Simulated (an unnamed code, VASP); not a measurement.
# One calculation of Al16O25, two programs

```
Al O
1.0
     2.40394    1.38792    4.37421
    -4.80788    2.77583    8.74841
     0.00000   -5.55167    8.74841
Al O
16 25
Direct
  0.63832 0.33109 0.32545
  0.84486 0.43403 0.42826
  0.14613 0.06981 0.07393
  0.34074 0.18277 0.18682
  0.66733 0.32928 0.81327
  0.81997 0.44303 0.92742
  0.14496 0.07728 0.57679
  0.35383 0.17840 0.67600
  0.63818 0.83111 0.32416
  0.84863 0.93241 0.42554
  0.13318 0.58055 0.07815
  0.34186 0.67982 0.17932
  0.64207 0.82824 0.82267
  0.84855 0.93120 0.92548
  0.13895 0.58033 0.57410
  0.34803 0.68254 0.67620
  0.43863 0.02957 0.38014
  0.93916 0.13455 0.27299
  0.04024 0.37805 0.23934
  0.74354 0.22464 0.03198
  0.24597 0.28895 0.46741
  0.52760 0.48444 0.12819
  0.44654 0.01738 0.87861
  0.95917 0.12845 0.77212
  0.04334 0.38139 0.71877
  0.74451 0.21962 0.53934
  0.33262 0.24726 0.90655
  0.54822 0.48526 0.62093
  0.43386 0.53000 0.38068
  0.92970 0.63725 0.27641
  0.04819 0.87651 0.22701
  0.74250 0.71718 0.03690
  0.24344 0.79153 0.46510
  0.54768 0.98372 0.12195
  0.44389 0.53774 0.87507
  0.93899 0.63546 0.77141
  0.05291 0.87592 0.72664
  0.74347 0.72376 0.53285
  0.24091 0.78923 0.96763
  0.55712 0.98009 0.61947
  0.15403 0.35000 0.00987
```

Alike in both runs: task single point; functional r2SCANh; k mesh 1 × 1 × 1; occupations fermi-dirac, width 0.01 eV; no spin polarisation.

```csv
,VASP,unnamed code
version,VASP 6.6.1,unnamed code
potentials or method,"VASP PAW PBE potentials, release 64 (Al, O_h)",plane-wave PAW DFT
plane-wave cutoff (eV),1100,500
valence electrons in the cell,198,198
```

```tsv
	VASP	unnamed code	unnamed code less VASP
gap on the k mesh at the Fermi level (eV)	6.71	6.71	-0.003
rms of the force components (eV/Å)	0.094	0.111	+0.0173
```

VASP's potentials were made for PBE, not for r2SCANh.

Run times:

|  | VASP | unnamed code |
| --- | --- | --- |
| wall time | not given | 11 s |
| run on | 1 core | 8 threads |
| processor | AMD EPYC 7R13 (Zen 3) | Arm Neoverse V2 |
| launch command | `mpirun -np 1 vasp_gam > vasp.out` | `dft run input.yaml --threads 8 --pin off --max-ram 18841MiB --backend cpu --events-out ev --progress --plain --runs-dir out` |

Each time is that of a single run on a host shared with other jobs, which can slow it. A time includes anything else that the run computed. The unnamed code was a development build.
